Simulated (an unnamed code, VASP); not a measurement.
## CsZn4Mo: VASP beside the unnamed code

Contents of INCAR:

```
PREC = Accurate
ENCUT = 600
EDIFF = 1E-6
ISMEAR = 0
SIGMA = 0.1
LREAL = F
LASPH = T
NELM = 80
ALGO = Fast
ISIF = 3
LWAVE = F
LCHARG = F
GGA = PE
IBRION = 2
NSW = 90
EDIFFG = -0.04
```

File KPOINTS:

```
regular mesh
0
Gamma
  4 4 4
```

The input POSCAR:

```
CsZn4Mo
1.0
    4.2079995600      0.0000000000      0.0000000000
    0.0000000000      4.2079995600      0.0000000000
    0.0000000000      0.0000000000      6.4486992300
Cs Zn Mo
1 4 1
Direct
    0.0000000000      0.0000000000      0.0000000000
    0.5000000000      0.0000000000      0.7141391600
    0.0000000000      0.5000000000      0.2858608400
    0.5000000000      0.0000000000      0.2858608400
    0.0000000000      0.5000000000      0.7141391600
    0.5000000000      0.5000000000      0.5000000000
```

Input for the unnamed code:

```yaml
crystal:
  lattice:
    - [4.20799956, 0.0, 0.0]
    - [0.0, 4.20799956, 0.0]
    - [0.0, 0.0, 6.44869923]
  atoms:
    - { symbol: Cs, position: [0.0, 0.0, 0.0] }
    - { symbol: Zn, position: [0.5, 0.0, 0.71413916] }
    - { symbol: Zn, position: [0.0, 0.5, 0.28586084] }
    - { symbol: Zn, position: [0.5, 0.0, 0.28586084] }
    - { symbol: Zn, position: [0.0, 0.5, 0.71413916] }
    - { symbol: Mo, position: [0.5, 0.5, 0.5] }
basis:
  ecutwfc: 420
kpoints:
  mp_grid: { grid: [4, 4, 4] }
hamiltonian:
  xc: pbe
scf:
  occupations: { method: gaussian, width: 0.1 }
  lower_state_search: "off"
output:
  forces: true
  stress: true
  eigenvalues: true
relax:
  adjacent_minimum: "off"
  f_tol: 0.04
  max_steps: 70
  cell: { stress_tol: 0.4 }
```

Change from the starting cell: species swapped into the KCeF4 type (P4/mmm, No. 123).

Alike in both runs: task relaxation of cell and atoms; functional PBE; k mesh 4 × 4 × 4; occupations gaussian, width 0.1 eV; no spin polarisation.

|  | VASP | unnamed code |
| --- | --- | --- |
| version | VASP 6.6.1 | unnamed code |
| potentials or method | VASP PAW PBE potentials, release 64 (Cs_sv, Zn, Mo_sv) | scalar-relativistic, plane waves, PAW |
| plane-wave cutoff (eV) | 600 | 420 |
| valence electrons in the cell | 71 | 71 |

The unnamed code gave:

- gap on the k mesh at the Fermi level, each at its own relaxed structure (eV): none
- relaxed volume (Å³/atom): 27.46
- relaxed length of the cell vector where the two differ most in proportion (Å): 8.826

Problem. Which values does VASP return?

Solution. gap on the k mesh at the Fermi level, each at its own relaxed structure (eV): none; relaxed volume (Å³/atom): 27.51; relaxed length of the cell vector where the two differ most in proportion (Å): 8.748.

A gap of «none» marks a metal or a gap that the smearing closes.

The k mesh is coarse, so the values compare programs but aren't converged. Neither program's run includes spin-orbit coupling. Noted on VASP's run: the volume moved by over 15 %.

Run times:

|  | VASP | unnamed code |
| --- | --- | --- |
| wall time | not given | 186 s |
| run on | 1 core | 1 thread |
| processor | virtual AMD Turin | Arm Neoverse N1 |
| launch command | `mpirun -np 1 vasp_std > vasp.out` | `dft run input.yaml --threads 1 --pin off --max-ram 2560MiB --backend cpu --events-out ev --progress --plain --runs-dir out` |

Each run was timed once on a host shared with other jobs, which can slow it. The unnamed code's time covers its whole relaxation, of 12 steps. The unnamed code was a development build.
